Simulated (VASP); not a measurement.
A run of VASP 6.6.1 is set up as follows.

Contents of INCAR:

```
SYSTEM = Cu
PREC     = Accurate       ! precision mode
ENCUT    = 520            ! plane-wave cutoff, eV
EDIFF    = 1E-6           ! SCF threshold, eV
ISMEAR   = 0              ! smearing method
SIGMA    = 0.1            ! smearing width, eV
LREAL    = .FALSE.        ! projectors in reciprocal space
LASPH    = .TRUE.         ! aspherical terms in the spheres
NELM     = 60             ! most SCF steps
ALGO     = Fast           ! electronic algorithm
ISIF     = 2              ! what is computed and relaxed
LWAVE    = .FALSE.        ! write WAVECAR
LCHARG   = .TRUE.         ! write CHGCAR
GGA      = PE             ! functional
LELF     = .TRUE.         ! ELF
LVHAR    = .TRUE.       
NBANDS   = 18             ! bands
```

The input KPOINTS:

```
regular mesh
0
G
  20 20 14
  0 0 0
```

The input POSCAR:

```
Cu
1.0
    1.7060073208      1.7060073208      0.0000000000
   -1.7060073208      1.7060073208      0.0000000000
    0.0000000000      0.0000000000      3.9147327201
Cu
2
Direct
    0.0000000000      0.0000000000      0.0000000000
    0.5000000000      0.5000000000      0.5000000000
```

Potentials or basis: VASP PAW PBE potentials, release 64 (Cu).

Launch:

```console
$ cat potpaw_PBE.64/Cu/POTCAR > POTCAR
$ mpirun -np 1 vasp_std > vasp.out
```

Predict the band gap on the k mesh.

zero (bands 11 and 12 overlap by 8.36 eV).

Predict the pressure.

10.5 GPa.

Stress tensor (GPa, compression positive):
```
14.80  0.00  0.00
 0.00 14.80  0.00
 0.00  0.00  1.82
```

Caveat: the cell differs from its parent crystal (biaxial strain in the a-b plane: -6.0 %, then relaxed in part); the stress differs along the axes, from 2 to 15 GPa.

Cost: the PBE single point behind this (2 atoms in its input) took 4.3 min of wall time on one MPI rank of AMD EPYC 7R43 (Zen 3). The host was shared with other jobs, which can slow a run.
